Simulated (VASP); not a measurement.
GaN:

```
Ga N
1.0
     0.00000    2.10852    2.10852
     2.10852    0.00000    2.10852
     2.10852    2.10852    0.00000
Ga N
1 1
Direct
  0.50000 0.50000 0.50000
  0.00000 0.00000 0.00000
```

Program: VASP 6.6.1. Alike in all runs: task single point; no spin polarisation; cell as given; smearing gaussian 0.01 eV. Hardware: 1 thread of Intel(R) Xeon(R) 6975P-C (Granite Rapids), with other jobs on the host.

Q: Order these runs on this cell by their wall time, lowest first.
A. level PBE; potentials or basis VASP PAW PBE potentials, release 64 (Ga_d, N); k mesh 6 × 6 × 6; cutoff (eV) 600
B. level r2SCAN; potentials or basis VASP PAW PBE potentials, release 64 (Ga_d, N); k mesh 6 × 6 × 6; cutoff (eV) 660
C. level LDA; potentials or basis VASP PAW LDA potentials, release 64 (Ga_d, N); k mesh 4 × 4 × 4; cutoff (eV) 600

A: C (2.3 s), A (4.9 s), B (21 s).

Caveats: all runs use coarse meshes.
